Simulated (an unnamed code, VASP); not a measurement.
Two plane-wave programs on WS2

INCAR

```
PREC = Accurate
ENCUT = 520
EDIFF = 1E-6
ISMEAR = 0
SIGMA = 0.05
LREAL = False
LASPH = True
NELM = 60
ALGO = Normal
ISIF = 2
LWAVE = False
LCHARG = False
NBANDS = 35
```

Contents of KPOINTS:

```
regular mesh
0
Gamma
  12 12 4
```

Contents of POSCAR:

```
WS2
1.0
    3.0985446697      0.0000000000      0.0000000000
   -1.5492723349      2.6834183987      0.0000000000
    0.0000000000      0.0000000000     12.0430200778
W S
2 4
Direct
    0.3333333333      0.6666666667      0.2500000000
    0.6666666667      0.3333333333      0.7500000000
    0.3333333333      0.6666666667      0.6420050976
    0.6666666667      0.3333333333      0.1420050976
    0.3333333333      0.6666666667      0.8579949024
    0.6666666667      0.3333333333      0.3579949024
```

Input for the unnamed code:

```yaml
crystal:
  lattice:
    - [3.0985446697, 0.0, 0.0]
    - [-1.5492723349, 2.6834183987, 0.0]
    - [0.0, 0.0, 12.0430200778]
  atoms:
    - { symbol: W, position: [0.3333333333, 0.6666666667, 0.25] }
    - { symbol: W, position: [0.6666666667, 0.3333333333, 0.75] }
    - { symbol: S, position: [0.3333333333, 0.6666666667, 0.6420050976] }
    - { symbol: S, position: [0.6666666667, 0.3333333333, 0.1420050976] }
    - { symbol: S, position: [0.3333333333, 0.6666666667, 0.8579949024] }
    - { symbol: S, position: [0.6666666667, 0.3333333333, 0.3579949024] }
basis:
  ecutwfc: 420
kpoints:
  mp_grid: { grid: [12, 12, 4] }
hamiltonian:
  xc: lda
  pseudopotentials: { kind: paw, paw: { folder: soft_1 } }
scf:
  occupations: { method: gaussian, width: 0.05 }
output:
  forces: true
  stress: true
  eigenvalues: true
```

Alike in both runs: task single point; functional LDA; k mesh 12 × 12 × 4; occupations gaussian, width 0.05 eV; no spin polarisation.

|  | VASP | unnamed code |
| --- | --- | --- |
| version | VASP 6.6.1 | unnamed code |
| potentials or method | VASP PAW LDA potentials, release 64 (W_sv, S), cutoff 520 eV | scalar-relativistic, plane waves, PAW |
| valence electrons in the cell | 52 | 52 |

|  | VASP | unnamed code | unnamed code less VASP |
| --- | --- | --- | --- |
| gap on the k mesh at the Fermi level (eV) | none | none | - |
| rms of the force components (eV/Å) | 3.765 | 3.740 | -0.0248 |

LDA's correlation is that of Perdew and Zunger in VASP and of Perdew and Wang (1992) in the unnamed code. Atom by atom the forces differ by 0.025 eV/Å (rms over components). A gap of «none» marks a metal or a gap that the smearing closes.

Neither program's run includes spin-orbit coupling.

How long it took:

- unnamed code: 7.9 s of wall time on 2 threads of an Arm Neoverse V1, started by `dft run input.yaml --threads 2 --pin off --max-ram 4096MiB --backend cpu --events-out ev --progress --plain --runs-dir out`.

Each time is that of a single run on a host shared with other jobs, which can slow it. A run may also have computed things that aren't shown. The unnamed code was a development build. These times show the scale of the cost.
